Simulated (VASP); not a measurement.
# Sc (C2/m) in VASP: further runs

Runs on Sc. Level: PBE. Tasks: single point.

All numbers are computed with VASP 6.6.1; they aren't measurements. Logs are shortened: lines on timing, memory, paths and dates and some standing lists are left out, and cuts for length are marked.

## (1) The cell of the first run

Symmetry: C2/m, No. 12, monoclinic system. Conventional cell: a = 5.731 Å, b = 3.309 Å, c = 5.268 Å, α = 90.00°, β = 91.15°, γ = 90.00°. Sc (site symmetry m) has 12 Sc at 3.22 to 3.31 Å within 4.2 Å.

## (2) Single point, PBE (strain -0.0200 x Voigt [0, 0, 0, 1, 0, 0])

INCAR

```
PREC = Accurate
ENCUT = 520
EDIFF = 1E-6
ISMEAR = 0
SIGMA = 0.15
LREAL = False
LASPH = True
NELM = 80
ALGO = Fast
ISIF = 2
LWAVE = False
LCHARG = False
GGA = PE
NBANDS = 18
```

KPOINTS

```
regular mesh
0
Gamma
  18 18 10
```

POSCAR

```
Sc
1.0
    3.3087978973      0.0000000000      0.0000000000
   -1.6543989486      2.8655030350     -0.0286550304
    0.0000000000     -0.0526800000      5.2680000000
Sc
2
Direct
    0.3333333333      0.6666666667      0.2500000000
    0.6666666667      0.3333333333      0.7500000000
```

Potentials or basis: VASP PAW PBE potentials, release 64 (Sc_sv).

Started as:

```console
cat potpaw_PBE.64/Sc_sv/POTCAR > POTCAR
mpirun -np 1 vasp_std > vasp.out
```

OUTCAR:

```text
PREC = Accurate
   ENCUT = 520
   EDIFF = 1E-6
   ISMEAR = 0
   LREAL = False
   LASPH = True
   NELM = 80
   ISIF = 2
   GGA = PE

 ion  position               nearest neighbor table
   1  0.333  0.667  0.250-   2 3.22   2 3.24   2 3.24   2 3.27   2 3.27   2 3.28
   2  0.667  0.333  0.750-   1 3.22   1 3.24   1 3.24   1 3.27   1 3.27   1 3.28

  LATTYP: Found a base centered monoclinic cell.
 ALAT       =     5.7312926131
 B/A-ratio  =     0.5773214039
 C/A-ratio  =     0.9192103333
 COS(beta)  =    -0.0199980002

  Lattice vectors:

 A1 = (   1.6543989487,   2.8655030350,  -0.0286550304)
 A2 = (  -1.6543989486,   2.8655030350,  -0.0286550304)
 A3 = (   0.0000000000,  -0.0526800000,   5.2680000000)

Analysis of symmetry for initial positions (statically):
=====================================================================
 Subroutine PRICEL returns:
 Original cell was already a primitive cell.

 Routine SETGRP: Setting up the symmetry group for a
 base centered monoclinic supercell.

 Subroutine GETGRP returns: Found  4 space group operations
 (whereof  4 operations were pure point group operations)
 out of a pool of  4 trial point group operations.

The static configuration has the point symmetry C_2h.

Analysis of symmetry for dynamics (positions and initial velocities):
=====================================================================
 Subroutine PRICEL returns:
 Original cell was already a primitive cell.

 Routine SETGRP: Setting up the symmetry group for a
 base centered monoclinic supercell.

 Subroutine GETGRP returns: Found  4 space group operations
 (whereof  4 operations were pure point group operations)
 out of a pool of  4 trial point group operations.

The dynamic configuration has the point symmetry C_2h.

 Subroutine INISYM returns: Found  4 space group operations
 (whereof  4 operations are pure point group operations),
 and found     1 'primitive' translations

----------------------------------------------------------------------------------------

                                     Primitive cell

  volume of cell :      49.9429

  direct lattice vectors                    reciprocal lattice vectors
     3.308797897  0.000000000  0.000000000     0.302224563  0.174506884  0.001745069
    -1.654398949  2.865503035 -0.028655030     0.000000000  0.349013767  0.003490138
     0.000000000 -0.052680000  5.268000000     0.000000000  0.001898443  0.189844345

  length of vectors
     3.308797897  3.308921975  5.268263393     0.348991955  0.349031218  0.189853837

  position of ions in fractional coordinates (direct lattice)
     0.333333333  0.666666667  0.250000000
     0.666666667  0.333333333  0.750000000

  ion indices of the primitive-cell ions
   primitive index   ion index
                 1           1
                 2           2

----------------------------------------------------------------------------------------

 KPOINTS: regular mesh

Automatic generation of k-mesh.
 Grid dimensions read from file:
 generate k-points for:   18   18   10

 Generating k-lattice:

  Cartesian coordinates                     Fractional coordinates (reciprocal lattice)
     0.016790254  0.009694827  0.000096948     0.055555556 -0.000000000  0.000000000
     0.000000000  0.019389654  0.000193897     0.000000000  0.055555556 -0.000000000
     0.000000000  0.000189844  0.018984435     0.000000000  0.000000000  0.100000000

  Length of vectors
     0.019388442  0.019390623  0.018985384

  Shift w.r.t. Gamma in fractional coordinates (k-lattice)
     0.000000000  0.000000000  0.000000000

 Subroutine IBZKPT returns following result:
 ===========================================

 Found    866 irreducible k-points:

 Following reciprocal coordinates:
            Coordinates               Weight
  0.000000  0.000000  0.000000      1.000000
  0.055556 -0.000000  0.000000      4.000000
  0.111111 -0.000000  0.000000      4.000000
  0.166667 -0.000000 -0.000000      4.000000
  0.222222  0.000000 -0.000000      4.000000
  0.277778  0.000000 -0.000000      4.000000
[... 16 lines left out ...]
 -0.333333  0.055556  0.000000      4.000000
 -0.277778  0.055556  0.000000      4.000000
 [... further k-points ...]
   k-points           NKPTS =    866   k-points in BZ     NKDIM =    866   number of bands    NBANDS=     18
   number of dos      NEDOS =    301   number of ions     NIONS =      2
   total plane-waves  NPLWV =  31360
   dimension x,y,z NGX =    28 NGY =   28 NGZ =   40
   dimension x,y,z NGXF=    56 NGYF=   56 NGZF=   80
   ions per type =               2
   NGX,Y,Z   is equivalent  to a cutoff of  14.07, 14.07, 12.62 a.u.
   NGXF,Y,Z  is equivalent  to a cutoff of  28.14, 28.14, 25.24 a.u.
 SYSTEM =  unknown system
   PREC   = accura    normal or accurate (medium, high low for compatibility)
   ISTART =      0    job   : 0-new  1-cont  2-samecut
   ICHARG =      2    charge: 1-file 2-atom 10-const
   ISPIN  =      1    spin polarized calculation?
   LNONCOLLINEAR =      F non collinear calculations
   LSORBIT =      F    spin-orbit coupling
   LASPH  =      T    aspherical Exc in radial PAW
   ENCUT  =  520.0 eV  38.22 Ry    6.18 a.u.   6.15  6.15  9.80*2*pi/ulx,y,z
   NELM   =     80;   NELMIN=  2; NELMDL= -5     # of ELM steps
   EDIFF  = 0.1E-05   stopping-criterion for ELM
   LREAL  =      F    real-space projection
   EDIFFG = 0.1E-04   stopping-criterion for IOM
   NSW    =      0    number of steps for IOM
   IBRION =     -1    ionic relax: 0-MD 1-quasi-New 2-CG
   NFREE  =      0    steps in history (QN), initial steepest desc. (CG)
   ISIF   =      2    stress and relaxation
   ISYM   =      2    0-nonsym 1-usesym 2-fastsym
   POTIM  = 0.5000    time-step for ionic-motion
   TEBEG  =    0.0;   TEEND  =   0.0 temperature during run
   PSTRESS=    0.0 pullay stress
   NELECT =      22.0000    total number of electrons
   NUPDOWN=      -1.0000    fix difference up-down
   EMIN   =  10.00;   EMAX   =-10.00  energy-range for DOS
   EFERMI =   0.00;   METHOD = LEGACY
   ISMEAR =     0;   SIGMA  =   0.15  broadening in eV -4-tet -1-fermi 0-gaus
   EFERMI_NEDOS =   21; number of points for ismear=-14 and -15
   IALGO  =     68    algorithm
   IMIX   =      4    mixing-type and parameters
     AMIX     =   0.40;   BMIX     =  1.00
     AMIX_MAG =   1.60;   BMIX_MAG =  1.00
  volume/ion in A,a.u.               =      24.97       168.52
  Fermi-wavevector in a.u.,A,eV,Ry     =   1.245636  2.353911 21.110931  1.551610
  Thomas-Fermi vector in A             =   2.379850
   LORBIT       =      0    0 simple, 1 ext, 2 COOP (PROOUT), +10 PAW based schemes
   GGA     = PE    functional components
   LHFCALC =     F    Hartree Fock is set to
   AEXX    =    0.0000 exact exchange contribution
   IVDW    =     0    specifies the selected vdW correction
   LEPSILON=     F    determine dielectric tensor
   LRPA    =     F    only Hartree local field effects (RPA)
 non-spin polarized calculation
 RMM-DIIS sequential band-by-band and
 Gauss-broadening in eV      SIGMA  =   0.15
  energy-cutoff  :      520.00
  volume of cell :       49.94
 maximum number of plane-waves:      1365
 NGX is ok and might be reduce to    28

 number of electron      21.9999999 magnetization

 Free energy of the ion-electron system (eV)
  ---------------------------------------------------
  ext. energy  EPLUGINS =         0.00000000
  ---------------------------------------------------
  free energy    TOTEN  =       -12.51517995 eV

  energy without entropy =      -12.46651966  energy(sigma->0) =      -12.49084981

 E-fermi :   3.6070     XC(G=0):  -9.8258

 val. band max:        3.6063933860   @ k =   0.2778   0.1111   0.0000
 cond. band min:       3.6070564799   @ k =   0.0556   0.4444   0.4000
 fundamental gap:      0.0006630939
 Fermi energy:         3.6069820128

 k-point     1 :       0.0000    0.0000    0.0000
  band No.  band energies     occupation
      1     -45.8483      2.00000
      2     -45.7864      2.00000
      3     -24.6567      2.00000
      4     -24.3309      2.00000
      5     -24.3307      2.00000
      6     -24.2744      2.00000
[... 10 lines left out ...]
     17       5.9690      0.00000
     18       5.9750      0.00000

 k-point     2 :       0.0556   -0.0000    0.0000
  band No.  band energies     occupation
      1     -45.8468      2.00000
      2     -45.7859      2.00000
      3     -24.6529      2.00000
      4     -24.3387      2.00000
      5     -24.3334      2.00000
      6     -24.2824      2.00000
[... 10 lines left out ...]
     17       5.9098      0.00000
     18       5.9317      0.00000

 k-point     3 :       0.1111   -0.0000    0.0000
  band No.  band energies     occupation
      1     -45.8427      2.00000
      2     -45.7842      2.00000
      3     -24.6416      2.00000
      4     -24.3616      2.00000
      5     -24.3409      2.00000
      6     -24.3060      2.00000
[... 10 lines left out ...]
     17       5.7868      0.00000
     18       5.8278      0.00000

 k-point     4 :       0.1667   -0.0000   -0.0000
  band No.  band energies     occupation
      1     -45.8363      2.00000
      2     -45.7818      2.00000
      3     -24.6237      2.00000
      4     -24.3967      2.00000
      5     -24.3521      2.00000
      6     -24.3417      2.00000
[... 10 lines left out ...]
     17       5.8214      0.00000
     18       5.9891      0.00000

 k-point     5 :       0.2222    0.0000   -0.0000
  band No.  band energies     occupation
      1     -45.8282      2.00000
      2     -45.7791      2.00000
      3     -24.6004      2.00000
      4     -24.4402      2.00000
      5     -24.3847      2.00000
      6     -24.3655      2.00000
[... 10 lines left out ...]
     17       6.0433      0.00000
     18       6.2573      0.00000

 k-point     6 :       0.2778    0.0000   -0.0000
  band No.  band energies     occupation
      1     -45.8192      2.00000
      2     -45.7766      2.00000
      3     -24.5732      2.00000
      4     -24.4867      2.00000
      5     -24.4293      2.00000
      6     -24.3794      2.00000
[... 10 lines left out ...]
     17       6.3275      0.00000
     18       6.5761      0.00000

 k-point     7 :       0.3333   -0.0000   -0.0000
  band No.  band energies     occupation
      1     -45.8102      2.00000
      2     -45.7747      2.00000
      3     -24.5446      2.00000
      4     -24.5303      2.00000
      5     -24.4704      2.00000
      6     -24.3922      2.00000
[... 10 lines left out ...]
     17       6.6876      0.00000
     18       6.8893      0.00000

 k-point     8 :       0.3889   -0.0000    0.0000
  band No.  band energies     occupation
      1     -45.8023      2.00000
      2     -45.7738      2.00000
      3     -24.5668      2.00000
      4     -24.5164      2.00000
      5     -24.5033      2.00000
      6     -24.4023      2.00000
[... 10 lines left out ...]
     17       7.0918      0.00000
     18       7.1973      0.00000
[... 229 lines left out ...]
     17       7.4094      0.00000
     18       7.5538      0.00000

 k-point    20 :       0.5000    0.0556    0.0000
  band No.  band energies     occupation
      1     -45.7943      2.00000
      2     -45.7740      2.00000
      3     -24.5941      2.00000
      4     -24.5281      2.00000
      5     -24.4861      2.00000
      6     -24.4145      2.00000
[... 10 lines left out ...]
     17       7.4584      0.00000
     18       7.6925      0.00000

 k-point    21 :      -0.4444    0.0556    0.0000
  band No.  band energies     occupation
      1     -45.7985      2.00000
      2     -45.7738      2.00000
      3     -24.5783      2.00000
      4     -24.5147      2.00000
      5     -24.5021      2.00000
      6     -24.4097      2.00000
[... 10 lines left out ...]
     17       7.1957      0.00000
     18       7.5167      0.00000

 k-point    22 :      -0.3889    0.0556    0.0000
  band No.  band energies     occupation
      1     -45.8055      2.00000
      2     -45.7741      2.00000
      3     -24.5490      2.00000
      4     -24.5274      2.00000
      5     -24.4889      2.00000
      6     -24.4003      2.00000
[... 10 lines left out ...]
     17       6.9235      0.00000
     18       7.2250      0.00000

 k-point    23 :      -0.3333    0.0556    0.0000
  band No.  band energies     occupation
      1     -45.8140      2.00000
      2     -45.7754      2.00000
      3     -24.5568      2.00000
      4     -24.5083      2.00000
      5     -24.4544      2.00000
      6     -24.3867      2.00000
[... 10 lines left out ...]
     17       6.5504      0.00000
     18       6.8204      0.00000

 k-point    24 :      -0.2778    0.0556    0.0000
  band No.  band energies     occupation
      1     -45.8230      2.00000
      2     -45.7776      2.00000
      3     -24.5849      2.00000
      4     -24.4634      2.00000
      5     -24.4154      2.00000
      6     -24.3700      2.00000
[... 10 lines left out ...]
     17       6.1774      0.00000
     18       6.5084      0.00000

 [... further k-points ...]
[... 5 lines left out ...]
  --------------------------------------------------------------------------------------
  -------------------------------------------------------------------------------------
  Total       -0.0161526     -0.0164703     -0.4930712     -0.0000000      0.1712031      0.0000000
  in kB       -0.5181793     -0.5283702    -15.8178249     -0.0000000      5.4922318      0.0000000
  external PRESSURE =      -5.6214582 kB  Pullay stress =       0.0000000 kB

 VOLUME and BASIS-vectors are now :
 -----------------------------------------------------------------------------
  energy-cutoff  :      520.00
  volume of cell :       49.94
      direct lattice vectors                 reciprocal lattice vectors
     3.308797897  0.000000000  0.000000000     0.302224563  0.174506884  0.001745069
    -1.654398949  2.865503035 -0.028655030     0.000000000  0.349013767  0.003490138
     0.000000000 -0.052680000  5.268000000     0.000000000  0.001898443  0.189844345

 POSITION                                       TOTAL-FORCE (eV/Angst)
 -----------------------------------------------------------------------------------
     -0.00000      1.89717      1.29790        -0.000000     -0.002128      0.000037
      1.65440      0.91566      3.94145         0.000000      0.002128     -0.000037
 -----------------------------------------------------------------------------------
    total drift:                                0.000000     -0.000000     -0.000000

  FREE ENERGIE OF THE ION-ELECTRON SYSTEM (eV)
  ---------------------------------------------------
  free  energy   TOTEN  =       -12.5151799545 eV

  energy  without entropy=      -12.4665196583  energy(sigma->0) =      -12.49084981
```

Run time: 7.7 min. Hardware: 1 thread of Intel Xeon 6975P-C (Granite Rapids), shared host; peak memory 0.69 GiB.

Results:

| Quantity | Value |
| --- | --- |
| Free energy | -12.5152 eV |
| Pressure | -0.6 GPa |
| Band gap on the k mesh | zero (bands 11 and 12 overlap by 1.35 eV) |

Forces on the atoms (eV/Å):
```
Sc   0.000 -0.002  0.000
Sc   0.000  0.002  0.000
```

Levels at points of the mesh, in eV from the Fermi level:
| k point | band 9 | band 10 | band 11 | band 12 | band 13 | band 14 |
| --- | --- | --- | --- | --- | --- | --- |
| (0.00, 0.00, 0.00) | -5.11 | -1.66 | 0.43 | 1.59 | 1.59 | 1.71 |
| (0.50, 0.00, 0.00) | -1.58 | -1.03 | -0.68 | -0.29 | 1.21 | 1.39 |
| (0.00, 0.50, 0.00) | -1.58 | -1.03 | -0.68 | -0.29 | 1.20 | 1.40 |
| (0.00, 0.00, 0.50) | -3.62 | -3.62 | 0.88 | 0.88 | 1.53 | 1.53 |
| (0.50, 0.00, 0.50) | -1.47 | -1.44 | 0.02 | 0.06 | 1.20 | 1.28 |
| (0.00, 0.50, 0.50) | -1.48 | -1.43 | 0.01 | 0.08 | 1.16 | 1.33 |

Caveat: the cell differs from its parent crystal (strain -0.0200 x Voigt [0, 0, 0, 1, 0, 0]).

## (3) Single point, PBE (strain +0.0150 x Voigt [0, 0, 0, 1, 0, 0])

INCAR

```
ALGO     = Fast           # electronic algorithm
EDIFF    = 1E-7           # SCF threshold, eV
ENCUT    = 520            # plane-wave cutoff, eV
GGA      = PE             # functional
ISIF     = 2              # what is computed and relaxed
ISMEAR   = 0              # smearing method
LASPH    = True           # aspherical terms in the spheres
LCHARG   = True           # write CHGCAR
LELF     = True           # ELF
LREAL    = False          # projectors in reciprocal space
LVHAR    = True         
LWAVE    = False          # write WAVECAR
NBANDS   = 18             # bands
NELM     = 60             # most SCF steps
PREC     = Accurate       # precision mode
SIGMA    = 0.15           # smearing width, eV
```

KPOINTS

```
k-points
0
Gamma
  18 18 10
```

POSCAR

```
Sc
1.0
    3.3087978973      0.0000000000      0.0000000000
   -1.6543989486      2.8655030350      0.0214912728
    0.0000000000      0.0395100000      5.2680000000
Sc
2
Direct
    0.3333333333      0.6666666667      0.2500000000
    0.6666666667      0.3333333333      0.7500000000
```

Potentials or basis: VASP PAW PBE potentials, release 64 (Sc_sv).

Started as:

```console
cat potpaw_PBE.64/Sc_sv/POTCAR > POTCAR
mpirun -np 1 vasp_std > vasp.out
```

It took 8.4 min on 1 thread of Intel Xeon 6975P-C (Granite Rapids), shared host; peak memory 0.69 GiB.

The run converged. Its results:

* Free energy: -12.5159 eV
* Pressure: -0.6 GPa
* Band gap on the k mesh: zero (bands 11 and 12 overlap by 1.35 eV)

Stress tensor (GPa, compression positive):
```
-0.07  0.00  0.00
 0.00 -0.07 -0.41
 0.00 -0.41 -1.61
```

Levels at points of the mesh, in eV from the Fermi level:
| k point | band 8 | band 9 | band 10 | band 11 | band 12 | band 13 | band 14 | band 15 |
| --- | --- | --- | --- | --- | --- | --- | --- | --- |
| (0.00, 0.00, 0.00) | -27.87 | -5.11 | -1.66 | 0.43 | 1.59 | 1.59 | 1.71 | 2.00 |
| (0.50, 0.00, 0.00) | -27.92 | -1.58 | -1.03 | -0.68 | -0.29 | 1.21 | 1.39 | 1.77 |
| (0.00, 0.50, 0.00) | -27.92 | -1.58 | -1.03 | -0.68 | -0.29 | 1.20 | 1.40 | 1.77 |
| (0.00, 0.00, 0.50) | -27.91 | -3.62 | -3.62 | 0.89 | 0.89 | 1.53 | 1.53 | 1.54 |
| (0.50, 0.00, 0.50) | -27.96 | -1.46 | -1.45 | 0.03 | 0.06 | 1.21 | 1.27 | 2.38 |
| (0.00, 0.50, 0.50) | -27.96 | -1.47 | -1.44 | 0.01 | 0.07 | 1.18 | 1.30 | 2.37 |

Caveat: the cell differs from its parent crystal (strain +0.0150 x Voigt [0, 0, 0, 1, 0, 0]).
